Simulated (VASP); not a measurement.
Runs of VASP 6.6.1 on K. The structure is that of space group Fd-3m (No. 227), or close to it. The cells are those of the table. This isn't the form of K at room conditions, which is bcc.

```csv
cell,gap on the mesh (eV),pressure (GPa)
"a = 6.281 Å, angles 60.0°, 2 atoms",none,0.2
"a = 5.193 Å, angles 60.0°, 2 atoms",none,2.6
"a = 6.458 Å, angles 60.0°, 2 atoms",none,0.0
"a = 4.949 Å, angles 60.0°, 2 atoms",none,(a)
"a = 6.093 Å, angles 60.0°, 2 atoms",none,(b)
```

Alike in all rows: task single point; level LDA; potentials or basis VASP PAW LDA potentials, release 64 (K_sv); no spin polarisation; k mesh 9 × 9 × 9; smearing fermi-dirac 0.08 eV.

**Question.** Estimate the missing entries.

**Answer.** (a) 3.9; (b) 0.4.

Caveats: the cell stands under pressure (at least some runs).

A gap of «none» marks levels without a gap at the run's occupations.

Timing: 5 timed runs behind this (LDA single point; inputs of 2 atoms) took 19 to 91 s of wall time each (median 46 s), on one MPI rank of Intel Xeon (Emerald Rapids) or Intel Xeon 8481C. Launch command: `mpirun -np 1 vasp_std > vasp.out`. The hosts were shared with other jobs.
